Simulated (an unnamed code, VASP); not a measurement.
PbO2 in VASP and in the unnamed code

Contents of INCAR:

```
PREC     = Accurate       # precision mode
ENCUT    = 600            # plane-wave cutoff, eV
EDIFF    = 1E-7           # SCF threshold, eV
ISMEAR   = 0              # smearing method
SIGMA    = 0.1            # smearing width, eV
LREAL    = False          # projectors in reciprocal space
LASPH    = True           # aspherical terms in the spheres
NELM     = 120            # most SCF steps
ALGO     = Normal         # electronic algorithm
ISIF     = 3              # what is computed and relaxed
LWAVE    = False          # write WAVECAR
LCHARG   = False          # write CHGCAR
GGA      = PE             # functional
IVDW     = 12             # dispersion correction
IBRION   = 2              # ionic algorithm
NSW      = 100            # ionic steps
EDIFFG   = -0.002         # ionic threshold
GGA_COMPAT= False        
NELMIN   = 4
```

File KPOINTS:

```
Automatic mesh
0
Gamma
  8 8 10
```

The input POSCAR:

```
PbO2
1.0
    5.0292810994      0.0000000000      0.0000000000
    0.0000000000      5.0292810994      0.0000000000
    0.0000000000      0.0000000000      3.4401542276
Pb O
2 4
Direct
    0.0000000000      0.0000000000      0.0000000000
    0.5000000000      0.5000000000      0.5000000000
    0.3075191200      0.3075191200      0.0000000000
    0.1924808800      0.8075191200      0.5000000000
    0.6924808800      0.6924808800      0.0000000000
    0.8075191200      0.1924808800      0.5000000000
```

Input for the unnamed code:

```yaml
crystal:
  lattice:
    - [5.0292810994, 0.0, 0.0]
    - [0.0, 5.0292810994, 0.0]
    - [0.0, 0.0, 3.4401542276]
  atoms:
    - { symbol: Pb, position: [0.0, 0.0, 0.0] }
    - { symbol: Pb, position: [0.5, 0.5, 0.5] }
    - { symbol: O, position: [0.30751912, 0.30751912, 0.0] }
    - { symbol: O, position: [0.19248088, 0.80751912, 0.5] }
    - { symbol: O, position: [0.69248088, 0.69248088, 0.0] }
    - { symbol: O, position: [0.80751912, 0.19248088, 0.5] }
basis:
  ecutwfc: 420
kpoints:
  mp_grid: { grid: [8, 8, 10] }
hamiltonian:
  xc: pbe
  dispersion: d3bj
  pseudopotentials: { kind: paw }
scf:
  occupations: { method: gaussian, width: 0.1 }
output:
  forces: true
  stress: true
  eigenvalues: true
  write_density: true
  write_potential: true
  elf: true
  volumetric_format: npy
relax:
  adjacent_minimum: "off"
  f_tol: 0.002
  max_steps: 80
  cell: { stress_tol: 0.02 }
```

Alike in both runs: task relaxation of cell and atoms; functional PBE; dispersion D3(BJ); k mesh 8 × 8 × 10; occupations gaussian, width 0.1 eV; no spin polarisation.

```csv
,VASP,unnamed code
version,VASP 6.6.1,unnamed code
potentials or method,"VASP PAW PBE potentials, release 64 (Pb_d, O)","scalar-relativistic, plane waves, PAW"
plane-wave cutoff (eV),600,420
valence electrons in the cell,52,52
```

|  | VASP | unnamed code | unnamed code less VASP |
| --- | --- | --- | --- |
| relaxed volume (Å³/atom) | 14.52 | 14.51 | -0.009 |
| relaxed length of the cell vector where the two differ most in proportion (Å) | 3.444 | 3.440 | -0.0036 |

Neither program's run includes spin-orbit coupling.

Cost of the runs:

- unnamed code: 53 s of wall time on 1 thread of an Arm Neoverse V1, started by `dft run input.yaml --threads 1 --pin off --max-ram 3072MiB --backend cpu --events-out ev --progress --plain --runs-dir out`.

Each run was timed once on a host shared with other jobs, which can slow it. The unnamed code's time covers its whole relaxation, of 3 steps. The unnamed code was a development build. These times show the scale of the cost.
